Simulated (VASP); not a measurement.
# CoSi2 (Immm) in VASP: a series of runs, part 2 of 3

VASP 6.6.1.

### 3 Single point, PBE (strain +0.0450 x Voigt [0, 0, 0, 1, 0, 0])

The input, INCAR:

```
SYSTEM = CoSi2
  PREC = Accurate
  ENCUT = 520
  EDIFF = 1E-6
  ISMEAR = 0
  SIGMA = 0.15
  LREAL = .False.
  LASPH = .True.
  NELM = 100
  ALGO = Normal
  ISIF = 2
  LWAVE = .False.
  LCHARG = .True.
  GGA = PE
  LELF = .True.
  LVHAR = .True.
  NBANDS = 16
```

The input, KPOINTS:

```
regular mesh
0
Gamma
  16 16 16
  0 0 0
```

The input, POSCAR:

```
CoSi2
1.0
    0.0000000000      2.7402376866      2.7402376866
    2.6799390578      0.0602986288      2.6799390578
    2.6799390578      2.6799390578      0.0602986288
Co Si
1 2
Direct
    0.0000000000      0.0000000000      0.0000000000
    0.2500000000      0.2500000000      0.2500000000
    0.7500000000      0.7500000000      0.7500000000
```

Potentials or basis: VASP PAW PBE potentials, release 64 (Co, Si).

On the command line:

```bash
> cat potpaw_PBE.64/Co/POTCAR potpaw_PBE.64/Si/POTCAR > POTCAR
> mpirun -np 1 vasp_std > vasp.out
```

OUTCAR:

```text
SYSTEM = CoSi2
   PREC = Accurate
   ENCUT = 520
   EDIFF = 1E-6
   ISMEAR = 0
   LREAL = .False.
   LASPH = .True.
   NELM = 100
   ISIF = 2
   GGA = PE

 ion  position               nearest neighbor table
   1  0.000  0.000  0.000-   3 2.29   3 2.29   2 2.29   2 2.29   3 2.36   2 2.36   3 2.36   2 2.36

   2  0.250  0.250  0.250-   1 2.29   1 2.29   1 2.36   1 2.36   3 2.68   3 2.68   3 2.68   3 2.68
                             3 2.68   3 2.68
   3  0.750  0.750  0.750-   1 2.29   1 2.29   1 2.36   1 2.36   2 2.68   2 2.68   2 2.68   2 2.68
                             2 2.68   2 2.68

  LATTYP: Found a body centered orthorhombic cell.
 ALAT       =     3.7047310232
 B/A-ratio  =     1.0460358056
 C/A-ratio  =     1.4467657927

  Lattice vectors:

 A1 = (  -2.6799390578,   2.6799390578,   0.0602986288)
 A2 = (  -2.6799390578,  -2.6799390578,  -0.0602986288)
 A3 = (   2.6799390578,   0.0602986288,   2.6799390578)

Analysis of symmetry for initial positions (statically):
=====================================================================
 Subroutine PRICEL returns:
 Original cell was already a primitive cell.

 Routine SETGRP: Setting up the symmetry group for a
 body centered orthorhombic supercell.

 Subroutine GETGRP returns: Found  8 space group operations
 (whereof  8 operations were pure point group operations)
 out of a pool of  8 trial point group operations.

The static configuration has the point symmetry D_2h.

Analysis of symmetry for dynamics (positions and initial velocities):
=====================================================================
 Subroutine PRICEL returns:
 Original cell was already a primitive cell.

 Routine SETGRP: Setting up the symmetry group for a
 body centered orthorhombic supercell.

 Subroutine GETGRP returns: Found  8 space group operations
 (whereof  8 operations were pure point group operations)
 out of a pool of  8 trial point group operations.

The dynamic configuration has the point symmetry D_2h.

[... 122 lines left out ...]
  Fermi-wavevector in a.u.,A,eV,Ry     =   1.246894  2.356288 21.153584  1.554745
  Thomas-Fermi vector in A             =   2.381051
   LORBIT       =      0    0 simple, 1 ext, 2 COOP (PROOUT), +10 PAW based schemes
   GGA     = PE    functional components
   LHFCALC =     F    Hartree Fock is set to
   AEXX    =    0.0000 exact exchange contribution
   IVDW    =     0    specifies the selected vdW correction
   LEPSILON=     F    determine dielectric tensor
   LRPA    =     F    only Hartree local field effects (RPA)
 non-spin polarized calculation
 Gauss-broadening in eV      SIGMA  =   0.15
  energy-cutoff  :      520.00
  volume of cell :       38.48
 maximum number of plane-waves:      1059
 NGX is ok and might be reduce to    30
   NGX = 15   NGY = 15   NGZ = 15

 number of electron      17.0000001 magnetization

 Free energy of the ion-electron system (eV)
  ---------------------------------------------------
  ext. energy  EPLUGINS =         0.00000000
  ---------------------------------------------------
  free energy    TOTEN  =       -19.26372119 eV

  energy without entropy =      -19.25172971  energy(sigma->0) =      -19.25772545

 E-fermi :  10.0584     XC(G=0): -11.7390

 val. band max:       10.0568599641   @ k =  -0.0625   0.3125   0.1875
 cond. band min:      10.0594693034   @ k =   0.3750   0.0625  -0.0000
 fundamental gap:      0.0026093393
 Fermi energy:        10.0583881148

 k-point     1 :       0.0000    0.0000    0.0000
  band No.  band energies     occupation
      1      -3.0406      2.00000
      2       5.9140      2.00000
      3       5.9904      2.00000
      4       6.0829      2.00000
      5       8.1663      2.00000
      6       8.1733      2.00000
[... 433 lines left out ...]
      3       6.0359      2.00000
      4       6.1923      2.00000
      5       7.9835      2.00000
      6       8.1670      2.00000
[... 8 lines left out ...]
     15      15.9863      0.00000
     16      16.5381      0.00000

 [... further k-points ...]

------------------------ aborting loop because EDIFF is reached ----------------------------------------

  FORCE on cell =-STRESS in cart. coord.  units (eV):
  Direction    XX          YY          ZZ          XY          YZ          ZX
  --------------------------------------------------------------------------------------
  -------------------------------------------------------------------------------------
  Total        0.0668343      0.0228634      0.0228634      0.0000000     -1.6100375      0.0000000
  in kB        2.7830771      0.9520668      0.9520668      0.0000000    -67.0442803      0.0000000
  external PRESSURE =       1.5624035 kB  Pullay stress =       0.0000000 kB

 VOLUME and BASIS-vectors are now :
 -----------------------------------------------------------------------------
  energy-cutoff  :      520.00
  volume of cell :       38.48
      direct lattice vectors                 reciprocal lattice vectors
     0.000000000  2.740237687  2.740237687    -0.186571407  0.182465923  0.182465923
     2.679939058  0.060298629  2.679939058     0.186571407 -0.190865889  0.190865889
     2.679939058  2.679939058  0.060298629     0.186571407  0.190865889 -0.190865889

 POSITION                                       TOTAL-FORCE (eV/Angst)
 -----------------------------------------------------------------------------------
      0.00000      0.00000      0.00000         0.000000     -0.000000      0.000000
      1.33997      1.37012      1.37012        -0.408502     -0.000000     -0.000000
      4.01991      4.11036      4.11036         0.408502      0.000000      0.000000
 -----------------------------------------------------------------------------------
    total drift:                                0.000000     -0.000000     -0.000000

  FREE ENERGIE OF THE ION-ELECTRON SYSTEM (eV)
  ---------------------------------------------------
  free  energy   TOTEN  =       -19.2637211914 eV

  energy  without entropy=      -19.2517297131  energy(sigma->0) =      -19.25772545
```

OSZICAR:

```text
N       E                     dE             d eps       ncg     rms          rms(c)
DAV:   1     0.604747017333E+02    0.60475E+02   -0.67680E+03 19960   0.101E+03
DAV:   2    -0.174980105514E+02   -0.77973E+02   -0.69465E+02 22080   0.202E+02
DAV:   3    -0.206266422512E+02   -0.31286E+01   -0.30718E+01 26144   0.447E+01
DAV:   4    -0.206800047748E+02   -0.53363E-01   -0.53324E-01 23656   0.561E+00
DAV:   5    -0.206816634684E+02   -0.16587E-02   -0.16586E-02 26504   0.102E+00    0.143E+01
DAV:   6    -0.244044552586E+02   -0.37228E+01   -0.24702E+01 21040   0.103E+02    0.179E+01
DAV:   7    -0.192908733311E+02    0.51136E+01   -0.11161E+01 25032   0.809E+01    0.318E+00
DAV:   8    -0.192969307083E+02   -0.60574E-02   -0.76309E-01 24184   0.584E+00    0.195E+00
DAV:   9    -0.192638069150E+02    0.33124E-01   -0.92403E-02 23576   0.566E+00    0.497E-01
DAV:  10    -0.192639680784E+02   -0.16116E-03   -0.74331E-03 27744   0.141E+00    0.165E-01
DAV:  11    -0.192636909720E+02    0.27711E-03   -0.10799E-03 25704   0.622E-01    0.349E-02
DAV:  12    -0.192637223007E+02   -0.31329E-04   -0.96648E-05 23160   0.680E-02    0.171E-02
DAV:  13    -0.192637208105E+02    0.14902E-05   -0.80110E-06 26648   0.430E-02    0.799E-03
DAV:  14    -0.192637211914E+02   -0.38087E-06   -0.86322E-07 14952   0.989E-03
   1 F= -.19263721E+02 E0= -.19257725E+02  d E =-.119915E-01
```

Run time: 11 min. Hardware: 1 thread of Intel Xeon 8259CL, shared host; peak memory 0.47 GiB.

Results:

| Item | Value |
| --- | --- |
| Free energy | -19.2637 eV |
| Pressure | 0.2 GPa |
| Largest force | 0.409 eV/Å |
| Band gap on the k mesh | zero (an odd number of electrons rules out a gap without spin polarisation) |

Forces in eV/Å, atoms in the order of the input:
```
Co   0.000  0.000  0.000
Si  -0.409  0.000  0.000
Si   0.409  0.000  0.000
```

Caveat: the cell differs from its parent crystal (strain +0.0450 x Voigt [0, 0, 0, 1, 0, 0]); the run has no spin polarisation.

### 4 Single point, PBE (strain -0.0300 x Voigt [0, 0, 0, 1, 0, 0])

The input, INCAR:

```
SYSTEM = CoSi2
PREC = Accurate
ENCUT = 520
EDIFF = 1E-7
ISMEAR = 0
SIGMA = 0.15
LREAL = .FALSE.
LASPH = .TRUE.
NELM = 100
ALGO = Normal
ISIF = 2
LWAVE = .FALSE.
LCHARG = .FALSE.
GGA = PE
NBANDS = 16
```

The input, KPOINTS:

```
Automatic mesh
0
G
  16 16 16
  0 0 0
```

The input, POSCAR:

```
CoSi2
1.0
    0.0000000000      2.6397399719      2.6397399719
    2.6799390578     -0.0401990859      2.6799390578
    2.6799390578      2.6799390578     -0.0401990859
Co Si
1 2
Direct
    0.0000000000      0.0000000000      0.0000000000
    0.2500000000      0.2500000000      0.2500000000
    0.7500000000      0.7500000000      0.7500000000
```

On the command line:

```bash
> cat potpaw_PBE.64/Co/POTCAR potpaw_PBE.64/Si/POTCAR > POTCAR
> mpirun -np 1 vasp_std > vasp.out
```

It took 8.5 min on 1 thread of Intel Xeon 8259CL, shared host; peak memory 0.47 GiB.

Results (log left out):

```yaml
Free_energy: -19.2839 eV
Pressure: 0.0 GPa
Largest_force: 0.270 eV/Å
Band_gap_on_the_k_mesh: zero (an odd number of electrons rules out a gap without spin polarisation)
```

Forces in eV/Å, atoms in the order of the input:
```
Co   0.000  0.000  0.000
Si   0.270  0.000  0.000
Si  -0.270  0.000  0.000
```

Stress tensor (GPa, compression positive):
```
 0.06  0.00  0.00
 0.00 -0.01  4.49
 0.00  4.49 -0.01
```

Levels at points of the mesh, in eV from the Fermi level:
| k point | band 6 | band 7 | band 8 | band 9 | band 10 | band 11 | band 12 | band 13 |
| --- | --- | --- | --- | --- | --- | --- | --- | --- |
| (0.00, 0.00, 0.00) | -1.89 | 0.71 | 3.26 | 3.27 | 3.40 | 3.51 | 3.56 | 3.67 |
| (0.50, 0.00, 0.00) | -1.61 | -1.60 | -0.61 | -0.51 | 2.58 | 3.32 | 3.34 | 4.30 |
| (0.00, 0.50, 0.00) | -1.62 | -1.61 | -0.42 | -0.30 | 2.84 | 3.47 | 3.50 | 4.43 |
| (0.50, 0.50, 0.00) | -1.94 | -1.94 | -1.89 | -1.32 | 1.58 | 2.94 | 8.54 | 9.54 |
| (0.00, 0.50, 0.50) | -2.01 | -1.89 | -1.87 | -1.32 | 1.55 | 2.97 | 8.58 | 9.57 |

Caveat: the cell differs from its parent crystal (strain -0.0300 x Voigt [0, 0, 0, 1, 0, 0]); the run has no spin polarisation. Spin polarisation is off, so any magnetic state and its effect on volume and gap are missing.

[end of part 2 of 3]
